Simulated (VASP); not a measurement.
Here is a VASP 6.6.1 calculation.

The input INCAR:

```
PREC = Accurate
ENCUT = 400
EDIFF = 1E-6
ISMEAR = 0
SIGMA = 0.1
LREAL = False
LASPH = True
NELM = 120
ALGO = Normal
ISIF = 2
LWAVE = False
LCHARG = True
LDIPOL = True
IDIPOL = 3
DIPOL = 0.5 0.5 0.506
GGA = PE
IVDW = 12
LELF = True
LVHAR = True
LVACPOTAV = True
NBANDS = 16
GGA_COMPAT = False
NELMDL = -8
```

Contents of KPOINTS:

```
regular mesh
0
Gamma
  12 12 1
```

The input POSCAR:

```
Al4Si
1.0
    2.8162173067      0.0000000000      0.0000000000
   -1.4081086533      2.4389157302      0.0000000000
    0.0000000000      0.0000000000     25.8982954061
Al Si
4 1
Direct
    0.6666666667      0.3333333333      0.3282069289
    0.3333333333      0.6666666667      0.4169939231
   -0.0003865768      0.0003865768      0.5068515458
    0.6675991777      0.3324008223      0.5962554749
    0.3345886032     -0.3345886032      0.6809654552
```

Potentials or basis: VASP PAW PBE potentials, release 64 (Al, Si).

Launch:

```bash
$ cat potpaw_PBE.64/Al/POTCAR potpaw_PBE.64/Si/POTCAR > POTCAR
$ mpirun -np 1 vasp_std > vasp.out
```

Problem. What does it give for the band gap on the k mesh?

Solution. Zero (bands 8 and 9 overlap by 3.74 eV).

Problem. What does it give for the largest force?

Solution. 0.136 eV/Å.

Problem. What does it give for the dispersion energy per atom?

Solution. -0.288 eV.

Forces in eV/Å, atoms in the order of the input:
```
Al   0.000  0.000 -0.136
Al  -0.001  0.001  0.131
Al   0.005 -0.003  0.003
Al  -0.003  0.002  0.007
Si  -0.001  0.001 -0.006
```

Timing: the PBE+D3(BJ) single point behind this (5 atoms in its input) took 2.8 min on one MPI rank of Intel Xeon 6975P-C. The host was shared, so the time is rough.
